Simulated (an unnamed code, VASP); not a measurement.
# TlNiF4: VASP beside the unnamed code

INCAR

```
SYSTEM = TlNiF4
  PREC = Accurate
  ENCUT = 700
  EDIFF = 1E-6
  ISMEAR = -1
  SIGMA = 0.1
  LREAL = .False.
  LASPH = .True.
  NELM = 200
  ALGO = Normal
  ISIF = 2
  LWAVE = .False.
  LCHARG = .False.
  LMAXMIX = 4
  LDAU = .True.
  LDAUTYPE = 2
  LDAUL = -1 2 -1
  LDAUU = 0 5 0
  LDAUJ = 0 0 0
  LDAUPRINT = 1
  GGA = PE
  NBANDS = 38
  GGA_COMPAT = .False.
```

Contents of KPOINTS:

```
Automatic mesh
0
Gamma
  5 5 3
  0 0 0
```

Contents of POSCAR:

```
TlNiF4
1.0
    3.5903086600      0.0000000000      0.0000000000
    0.0000000000      3.5903086600      0.0000000000
    0.0000000000      0.0000000000      6.3101947800
Tl Ni F
1 1 4
Direct
    0.5000000000      0.5000000000      0.5000000000
    0.0000000000      0.0000000000      0.0000000000
    0.5000000000      0.0000000000      0.0000000000
    0.0000000000      0.5000000000      0.0000000000
    0.0000000000      0.0000000000      0.2737000000
    0.0000000000      0.0000000000      0.7263000000
```

Input for the unnamed code:

```yaml
crystal:
  lattice:
    - [3.59030866, 0.0, 0.0]
    - [0.0, 3.59030866, 0.0]
    - [0.0, 0.0, 6.31019478]
  atoms:
    - { symbol: Tl, position: [0.5, 0.5, 0.5] }
    - { symbol: Ni, position: [0.0, 0.0, 0.0] }
    - { symbol: F, position: [0.5, 0.0, 0.0] }
    - { symbol: F, position: [0.0, 0.5, 0.0] }
    - { symbol: F, position: [0.0, 0.0, 0.2737] }
    - { symbol: F, position: [0.0, 0.0, 0.7263] }
  symmetry: { tolerance: 0.0003 }
kpoints:
  mp_grid: { grid: [5, 5, 3], shift: [0, 0, 0] }
magnetization:
  spin_polarized: false
scf:
  occupations: { method: fermi_dirac }
hamiltonian:
  pseudopotentials: { kind: paw }
  xc: pbe
  hubbard: { sites: [{ species: Ni, l: d, u_eff: 5.0 }], double_counting: fll }
basis:
  ecutwfc: 420
output:
  forces: true
  stress: true
  eigenvalues: true
```

Alike in both runs: task single point; functional PBE; k mesh 5 × 5 × 3; no spin polarisation; Hubbard terms Ni d U = 5.0 eV.

|  | VASP | unnamed code |
| --- | --- | --- |
| version | VASP 6.6.1 | unnamed code |
| potentials or method | VASP PAW PBE potentials, release 64 (Tl_d, Ni_sv_GW, F) | PAW plane waves |
| plane-wave cutoff (eV) | 700 | 420 |
| occupations | fermi-dirac, width 0.1 eV | fermi-dirac |
| valence electrons in the cell | 59 | 59 |

|  | VASP | unnamed code | unnamed code less VASP |
| --- | --- | --- | --- |
| gap on the k mesh at the Fermi level (eV) | none | none | - |
| pressure (GPa) | 16.0 | 16.9 | +0.89 |
| traceless stress, the component that is largest in VASP (GPa) | -0.70 | -1.42 | -0.720 |
| rms of the force components (eV/Å) | 0.751 | 0.739 | -0.0122 |

The programs project onto different local orbitals, so the same U acts differently, and such runs can settle in different states. Atom by atom the forces differ by 0.012 eV/Å (rms over components). A gap of «none» marks a metal or a gap that the smearing closes. The unnamed code's warnings: filled band counts differ across k points.

Neither program's run includes spin-orbit coupling.

Run times:

|  | VASP | unnamed code |
| --- | --- | --- |
| wall time | not given | 3 s |
| run on | 1 core | 1 thread |
| processor | Intel Xeon 6975P-C (Granite Rapids) | Intel Xeon 6975P-C (Granite Rapids) |
| launch command | `mpirun -np 1 vasp_std > vasp.out` | `dft run input.yaml --threads 1 --pin off --max-ram 2560MiB --backend cpu --events-out ev --progress --plain --runs-dir out` |

Each time is that of a single run on a shared host, so it is rough. A time includes anything else that the run computed. The unnamed code was a development build. These times show the scale of the cost.
